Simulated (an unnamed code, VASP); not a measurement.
PdPt in VASP and in the unnamed code

Contents of INCAR:

```
SYSTEM = PdPt
  PREC = Accurate
  ENCUT = 520
  EDIFF = 1E-8
  ISMEAR = -1
  SIGMA = 0.05
  LREAL = .False.
  LASPH = .True.
  NELM = 100
  ALGO = Normal
  ISIF = 2
  LWAVE = .False.
  LCHARG = .False.
  GGA = CA
  LEFG = .True.
  NBANDS = 17
```

The input KPOINTS:

```
regular mesh
0
Gamma
  13 13 13
  0 0 0
```

POSCAR

```
PdPt
1.0
    1.3834012978      0.7987071117      4.5603668681
   -1.3834012978      0.7987071117      4.5603668681
    0.0000000000     -1.5974142234      4.5603668681
Pd Pt
1 1
Direct
   -0.0450000000     -0.0450000000      0.0450000000
    0.5450000000      0.5450000000      0.4550000000
```

Input for the unnamed code:

```yaml
crystal:
  lattice:
    - [1.3834012978, 0.7987071117, 4.5603668681]
    - [-1.3834012978, 0.7987071117, 4.5603668681]
    - [0.0, -1.5974142234, 4.5603668681]
  atoms:
    - { symbol: Pd, position: [-0.045, -0.045, 0.045] }
    - { symbol: Pt, position: [0.545, 0.545, 0.455] }
kpoints:
  mp_grid: { grid: [13, 13, 13] }
scf:
  occupations: { method: fermi_dirac, width: 0.05 }
hamiltonian:
  xc: lda
  pseudopotentials: { kind: paw }
output:
  forces: true
  stress: true
  eigenvalues: true
  efg: { contact_densities: true }
  populations: true
```

Change from the starting cell: shortest bond scaled by 0.82, PAW files.

Alike in both runs: task electric field gradients; functional LDA; k mesh 13 × 13 × 13; occupations fermi-dirac, width 0.05 eV; no spin polarisation.

|  | VASP | unnamed code |
| --- | --- | --- |
| version | VASP 6.6.1 | unnamed code |
| potentials or method | VASP PAW LDA potentials, release 64 (Pd, Pt) | PAW with the unnamed code's default frozen-core files, scalar-relativistic |
| plane-wave cutoff (eV) | 520 | 420 |
| valence electrons in the cell | 20 | 36 |

VASP gave:

```
pressure (GPa)                                                : 16.6
traceless stress, the component that is largest in VASP (GPa) : -15.60
rms of the force components (eV/Å)                            : 3.479
size of Vzz on the site where it differs most (V/Å²)          : 55.3
```

What did the unnamed code give for the same quantities?

Pressure (GPa): 16.4; traceless stress, the component that is largest in VASP (GPa): -15.87; rms of the force components (eV/Å): 3.504; size of Vzz on the site where it differs most (V/Å²): 117.2.

LDA's correlation is that of Perdew and Zunger in VASP and of Perdew and Wang (1992) in the unnamed code. Atom by atom the forces differ by 0.030 eV/Å (rms over components). VASP's potentials hold 20 valence electrons a cell and the unnamed code's 36, so a difference there can come from the potentials and not from the codes.

Neither program's run includes spin-orbit coupling.

How long it took:

- unnamed code: 42 s of wall time on 1 thread of an Arm Neoverse V1, started by `dft run input.yaml --threads 1 --pin off --max-ram 2048MiB --backend cpu --events-out ev --progress --plain --runs-dir out`.

Each run was timed once on a shared host, so it is rough. A time includes anything else that the run computed. The unnamed code was a development build. These times show the scale of the cost.
